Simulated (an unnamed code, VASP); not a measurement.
One calculation of PtSO, two programs

POSCAR

```
PtSO
1.0
    3.3429149168      0.0000000000      0.0000000000
   -1.6714574584      2.8950492407      0.0000000000
    0.0000000000      0.0000000000     29.1078253048
Pt O S
1 1 1
Direct
    0.0000000000      0.0000000000      0.3119033094
    0.3333333333      0.6666666667      0.3450409456
    0.6666666667      0.3333333333      0.2706413587
```

INCAR.step1

```
  PREC = Accurate
  ENCUT = 520
  EDIFF = 1E-5
  ISMEAR = 0
  SIGMA = 0.01
  LREAL = F
  LASPH = T
  NELM = 100
  ALGO = Normal
  ISIF = 2
  LWAVE = T
  LCHARG = F
  LDIPOL = T
  IDIPOL = 3
  DIPOL = 0.5 0.5 0.309
  NBANDS = 18
  GGA = PE
```

INCAR.step2

```
  PREC = Accurate
  ENCUT = 520
  EDIFF = 1E-7
  ISMEAR = 0
  SIGMA = 0.01
  LREAL = F
  LASPH = T
  NELM = 100
  ALGO = Normal
  ISIF = 2
  LWAVE = F
  LCHARG = F
  LDIPOL = T
  IDIPOL = 3
  DIPOL = 0.5 0.5 0.309
  METAGGA = R2SCAN
  LHFCALC = T
  AEXX = 0.1
  LMIXTAU = T
  PRECFOCK = Normal
  NBANDS = 18
  ISTART = 1
```

The input KPOINTS:

```
Automatic mesh
0
Gamma
  6 6 1
```

Input for the unnamed code:

```yaml
crystal:
  lattice:
    - [3.3429149168, 0.0, 0.0]
    - [-1.6714574584, 2.8950492407, 0.0]
    - [0.0, 0.0, 29.1078253048]
  atoms:
    - { symbol: Pt, position: [0.0, 0.0, 0.3119033094] }
    - { symbol: O, position: [0.3333333333, 0.6666666667, 0.3450409456] }
    - { symbol: S, position: [0.6666666667, 0.3333333333, 0.2706413587] }
  periodic: [true, true, false]
kpoints:
  mp_grid: { grid: [6, 6, 1] }
  band_path:
    path:
      - [0.0, 0.0, 0.0]
      - [0.5, 0.0, 0.0]
      - [0.3333333333, 0.3333333333, 0.0]
      - [0.1, 0.1, 0.0]
    npoints: 1
hamiltonian:
  xc: r2scanh
scf:
  occupations: { method: fixed }
  n_extra_bands: 4
output:
  forces: true
  stress: true
  eigenvalues: true
```

Alike in both runs: task single point; functional r2SCANh; k mesh 6 × 6 × 1; no spin polarisation.

|  | VASP | unnamed code |
| --- | --- | --- |
| version | VASP 6.6.1 | unnamed code |
| potentials or method | VASP PAW PBE potentials, release 64 (Pt, O, S) | plane waves, PAW |
| plane-wave cutoff (eV) | 520 | 500 |
| occupations | gaussian, width 0.01 eV | fixed |
| valence electrons in the cell | 22 | 30 |

|  | VASP | unnamed code | unnamed code less VASP |
| --- | --- | --- | --- |
| gap on the k mesh at the Fermi level (eV) | 2.23 | 2.26 | +0.031 |
| rms of the force components (eV/Å) | 0.075 | 0.104 | +0.0288 |

VASP's potentials were made for PBE, not for r2SCANh. Atom by atom the forces differ by 0.031 eV/Å (rms over components). VASP's potentials hold 22 valence electrons a cell and the unnamed code's 30, so a difference there can come from the potentials and not from the codes. The unnamed code's warnings: stress exchange threshold loose, stress scf threshold loose.

Spin-orbit coupling is off throughout.
